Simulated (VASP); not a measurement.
# LiF (Fm-3m) in VASP: further runs, part 2 of 2

VASP 6.6.1. The steps go on from the part before.

## 3. Vibrations by perturbation theory, PBE

The input, INCAR:

```
PREC = Accurate
ENCUT = 520
EDIFF = 1E-8
ISMEAR = 0
SIGMA = 0.01
LREAL = F
LASPH = T
NELM = 100
ALGO = Normal
ISIF = 2
LWAVE = F
LCHARG = F
GGA = PE
IBRION = 8
NSW = 1
LEPSILON = T
```

The input, KPOINTS:

```
regular mesh
0
Gamma
  12 12 12
```

The input, POSCAR:

```
LiF
1.0
    0.0000000000      2.0340122074      2.0340122074
    2.0340122074      0.0000000000      2.0340122074
    2.0340122074      2.0340122074      0.0000000000
Li F
1 1
Direct
    0.0000000000      0.0000000000      0.0000000000
    0.5000000000      0.5000000000      0.5000000000
```

Potentials or basis: VASP PAW PBE potentials, release 64 (Li_sv, F).

The run is started by

```
cat potpaw_PBE.64/Li_sv/POTCAR potpaw_PBE.64/F/POTCAR > POTCAR
mpirun -np 1 vasp_std > vasp.out
```

OUTCAR:

```text
PREC = Accurate
   ENCUT = 520
   EDIFF = 1E-8
   ISMEAR = 0
   LREAL = F
   LASPH = T
   NELM = 100
   ISIF = 2
   GGA = PE
   IBRION = 8
   NSW = 1
   LEPSILON = T

 ion  position               nearest neighbor table
   1  0.000  0.000  0.000-   2 2.03   2 2.03   2 2.03   2 2.03   2 2.03   2 2.03
   2  0.500  0.500  0.500-   1 2.03   1 2.03   1 2.03   1 2.03   1 2.03   1 2.03

  LATTYP: Found a face centered cubic cell.
 ALAT       =     4.0680244148

  Lattice vectors:

 A1 = (   0.0000000000,   2.0340122074,   2.0340122074)
 A2 = (   2.0340122074,   0.0000000000,   2.0340122074)
 A3 = (   2.0340122074,   2.0340122074,   0.0000000000)

Analysis of symmetry for initial positions (statically):
=====================================================================
 Subroutine PRICEL returns:
 Original cell was already a primitive cell.

 Routine SETGRP: Setting up the symmetry group for a
[... 589 lines left out ...]

 SECOND DERIVATIVES (NOT SYMMETRIZED)
 ------------------------------------
               1X          1Y          1Z          2X          2Y          2Z
  1X    -1.396427    0.000000    0.000000    1.396427    0.000000    0.000000
  1Y     0.000000   -1.396427    0.000000    0.000000    1.396427    0.000000
  1Z     0.000000    0.000000   -1.396427    0.000000    0.000000    1.396427
  2X     1.378277    0.000000    0.000000   -1.378277    0.000000    0.000000
  2Y     0.000000    1.378277    0.000000    0.000000   -1.378277    0.000000
  2Z     0.000000    0.000000    1.378277    0.000000    0.000000   -1.378277

 Eigenvectors and eigenvalues of the dynamical matrix
 ----------------------------------------------------

   1 f  =    8.149672 THz    51.205897 2PiTHz  271.843782 cm-1    33.704318 meV
             X         Y         Z           dx          dy          dz
      0.000000  0.000000  0.000000     0.000000    0.856173    0.000000
      2.034012  2.034012  2.034012     0.000000   -0.516690    0.000000
[... 21 lines left out ...]
   6 f/i=    0.023583 THz     0.148174 2PiTHz    0.786631 cm-1     0.097530 meV
             X         Y         Z           dx          dy          dz
      0.000000  0.000000  0.000000     0.000000    0.000000   -0.516690
      2.034012  2.034012  2.034012     0.000000    0.000000   -0.856173

--------------------------------------------------------------------------------------------------------

 MACROSCOPIC STATIC DIELECTRIC TENSOR IONIC CONTRIBUTION
 ------------------------------------------------------
           8.602678    -0.000000     0.000000
          -0.000000     8.602678    -0.000000
           0.000000    -0.000000     8.602678
 ------------------------------------------------------

 ELASTIC MODULI CONTR FROM IONIC RELAXATION (kBar)
 Direction    XX          YY          ZZ          XY          YZ          ZX
 --------------------------------------------------------------------------------
 XX           0.0000      0.0000      0.0000      0.0000      0.0000      0.0000
 YY           0.0000      0.0000      0.0000      0.0000      0.0000      0.0000
 ZZ           0.0000      0.0000      0.0000      0.0000      0.0000      0.0000
 XY           0.0000      0.0000      0.0000      0.0000      0.0000      0.0000
 YZ           0.0000      0.0000      0.0000      0.0000      0.0000      0.0000
 ZX           0.0000      0.0000      0.0000      0.0000      0.0000      0.0000
 --------------------------------------------------------------------------------

 PIEZOELECTRIC TENSOR IONIC CONTR  for field in x, y, z        (C/m^2)
          XX          YY          ZZ          XY          YZ          ZX
  --------------------------------------------------------------------------------
  x     0.00000     0.00000     0.00000     0.00000     0.00000     0.00000
  y     0.00000     0.00000     0.00000     0.00000     0.00000     0.00000
  z     0.00000     0.00000     0.00000     0.00000     0.00000     0.00000
```

Run time: 3.3 min. Hardware: 1 thread of Intel Xeon Platinum 8488C (Sapphire Rapids), shared host; peak memory 0.18 GiB.

Results:

- Electronic dielectric tensor (diagonal): 2.05
- Born charges (mean of the diagonal): Li +1.05; F -1.05 e
- Highest phonon frequency at Γ, LO-TO splitting left out: 272 cm⁻¹

Phonon frequencies in cm⁻¹ (negative: imaginary):
| q point | frequencies |
| --- | --- |
| (0.000, 0.000, 0.000) | -1 -1 -1 272 272 272 |

Electronic dielectric tensor:
```
2.05 0.00 0.00
0.00 2.05 0.00
0.00 0.00 2.05
```

Born effective charge tensors (e):
atom 1, Li
```
1.05 0.00 0.00
0.00 1.05 0.00
0.00 0.00 1.05
```
atom 2, F
```
-1.05  0.00  0.00
 0.00 -1.05  0.00
 0.00  0.00 -1.05
```

Caveat: the cutoff is under 1.25 times the usual one of these potentials, so pressure, stress and relaxed cells hold a basis-set (Pulay) error.

## 4. Elastic constants, PBE

The input, INCAR:

```
SYSTEM = LiF
PREC = Accurate
ENCUT = 600
EDIFF = 1E-8
ISMEAR = 0
SIGMA = 0.01
LREAL = .FALSE.
LASPH = .TRUE.
NELM = 60
ALGO = Normal
ISIF = 3
LWAVE = .FALSE.
LCHARG = .TRUE.
GGA = PE
IBRION = 6
NFREE = 2
POTIM = 0.015
NSW = 1
```

The input, KPOINTS:

```
Automatic mesh
0
G
  12 12 12
  0 0 0
```

POSCAR is that of step 3.

Potentials or basis: VASP PAW PBE potentials, release 64 (Li_sv, F).

The run is started by

```
cat potpaw_PBE.64/Li_sv/POTCAR potpaw_PBE.64/F/POTCAR > POTCAR
mpirun -np 1 vasp_std > vasp.out
```

OUTCAR:

```text
SYSTEM = LiF
   PREC = Accurate
   ENCUT = 600
   EDIFF = 1E-8
   ISMEAR = 0
   LREAL = .FALSE.
   LASPH = .TRUE.
   NELM = 60
   ISIF = 3
   GGA = PE
   IBRION = 6
   NFREE = 2
   POTIM = 0.015
   NSW = 1

 ion  position               nearest neighbor table
   1  0.000  0.000  0.000-   2 2.03   2 2.03   2 2.03   2 2.03   2 2.03   2 2.03
[... 741 lines left out ...]
      0.000000  0.000000  0.000000     0.855933    0.000000    0.000000
      2.034012  2.034012  2.034012    -0.517086    0.000000    0.000000
[... 21 lines left out ...]
   6 f/i=    0.019833 THz     0.124615 2PiTHz    0.661561 cm-1     0.082023 meV
             X         Y         Z           dx          dy          dz
      0.000000  0.000000  0.000000    -0.080493    0.509480    0.036451
      2.034012  2.034012  2.034012    -0.133241    0.843343    0.060338

--------------------------------------------------------------------------------------------------------

 ELASTIC MODULI CONTR FROM IONIC RELAXATION (kBar)
 Direction    XX          YY          ZZ          XY          YZ          ZX
 --------------------------------------------------------------------------------
 XX           0.0000      0.0000      0.0000      0.0000      0.0000      0.0000
 YY           0.0000      0.0000      0.0000      0.0000      0.0000      0.0000
 ZZ           0.0000      0.0000      0.0000      0.0000      0.0000      0.0000
 XY           0.0000      0.0000      0.0000      0.0000      0.0000      0.0000
 YZ           0.0000      0.0000      0.0000      0.0000      0.0000      0.0000
 ZX           0.0000      0.0000      0.0000      0.0000      0.0000      0.0000
 --------------------------------------------------------------------------------

 TOTAL ELASTIC MODULI (kBar)
 Direction    XX          YY          ZZ          XY          YZ          ZX
 --------------------------------------------------------------------------------
 XX        1068.2768    439.3623    439.3623     -0.0000     -0.0000      0.0000
 YY         439.3623   1068.2768    439.3623      0.0000      0.0000      0.0000
 ZZ         439.3623    439.3623   1068.2768     -0.0000     -0.0000      0.0000
 XY          -0.0000      0.0000     -0.0000    594.7400      0.0000      0.0000
 YZ          -0.0000      0.0000     -0.0000      0.0000    594.7400      0.0000
 ZX           0.0000      0.0000      0.0000      0.0000      0.0000    594.7400
 --------------------------------------------------------------------------------
```

OSZICAR:

```text
N       E                     dE             d eps       ncg     rms          rms(c)
DAV:   1     0.376391659810E+02    0.37639E+02   -0.61223E+03  1353   0.124E+03
DAV:   2    -0.874894753987E+01   -0.46388E+02   -0.44083E+02  1422   0.222E+02
DAV:   3    -0.101404491473E+02   -0.13915E+01   -0.13888E+01  1749   0.364E+01
[... 190 lines left out ...]
DAV:   5    -0.964304879211E+01   -0.45412E-05   -0.30947E-05  3102   0.585E-02    0.104E-02
DAV:   6    -0.964304892814E+01   -0.13603E-06   -0.18980E-06  3426   0.209E-02    0.171E-03
DAV:   7    -0.964304886544E+01    0.62697E-07   -0.56967E-07  3596   0.769E-03    0.764E-04
DAV:   8    -0.964304885488E+01    0.10554E-07   -0.15137E-08  3460   0.150E-03    0.236E-04
DAV:   9    -0.964304885221E+01    0.26723E-08   -0.22052E-09  1611   0.598E-04
  17 F= -.96430489E+01 E0= -.96430489E+01  d E =-.485684E-63
```

stdout:

```text
POSCAR found type information on POSCAR LiF
 POSCAR found :  2 types and       2 ions
 scaLAPACK will be used
 LDA part: xc-table for (Slater+PW92), standard interpolation
 POSCAR, INCAR and KPOINTS ok, starting setup
 FFT: planning ... GRIDC
 FFT: planning ... GRID_SOFT
 FFT: planning ... GRID
 WAVECAR not read
 entering main loop
 Found     2 degrees of freedom:
 Adding 6 more for cell shape distortion
 Finite differences POTIM= 0.01500 DOF=   8
 bond charge predicted
 Finite differences progress:
 bond charge predicted
 Finite differences progress:
 bond charge predicted
 Finite differences progress:
 bond charge predicted
 Finite differences progress:
 bond charge predicted
 Finite differences progress:
 bond charge predicted
 Finite differences progress:
 bond charge predicted
 Finite differences progress:
 bond charge predicted
 Finite differences progress:
 bond charge predicted
 Finite differences progress:
 bond charge predicted
 Finite differences progress:
 bond charge predicted
 Finite differences progress:
 bond charge predicted
 Finite differences progress:
 bond charge predicted
 Finite differences progress:
 bond charge predicted
 Finite differences progress:
 bond charge predicted
 Finite differences progress:
 bond charge predicted
 Finite differences progress:
```

It took 4.4 min on 1 thread of Intel Xeon Platinum 8488C (Sapphire Rapids), shared host; peak memory 0.28 GiB.

Results:

```yaml
Elastic_constants_C11_C12_C44: 106, 43, 59 GPa
Voigt_bulk_modulus: 64 GPa
Highest_phonon_frequency_at_Γ_LO-TO_splitting_left_out: 272 cm⁻¹
```

Phonon frequencies in cm⁻¹ (negative: imaginary):
```csv
q point,frequencies
"(0.000, 0.000, 0.000)",-1 -1 -1 272 272 272
```

Elastic tensor in Voigt notation (GPa, in the Cartesian axes of the cell as first typed):
```
106  43  43   0   0   0
 43 106  43   0   0   0
 43  43 106   0   0   0
  0   0   0  59   0   0
  0   0   0   0  59   0
  0   0   0   0   0  59
```

Clamped-ion elastic tensor (GPa):
```
106  43  43   0   0   0
 43 106  43   0   0   0
 43  43 106   0   0   0
  0   0   0  59   0   0
  0   0   0   0  59   0
  0   0   0   0   0  59
```

Note on the elastic constants: the cell is under a tension of 0.75 GPa (a pressure of −0.75 GPa), the mean of the first three numbers on the first "in kB" line of OUTCAR. By convention, VASP's IBRION = 6 tables give the curvature of the energy in logarithmic strain, while the moduli and stability follow from the slopes of stress against strain. In a stressed cell the two differ by the pressure in the nine constants of the upper-left block (C11, C12, …, C33). So 0.75 GPa was taken from those nine, and the others, such as C44, are unchanged. That makes C11 106 GPa in place of 107, and the Voigt bulk modulus 64 GPa in place of 65. The table in the OUTCAR excerpt is as VASP printed it.

Caveat: the cutoff is under 1.25 times the usual one of these potentials, so pressure, stress and relaxed cells hold a basis-set (Pulay) error.
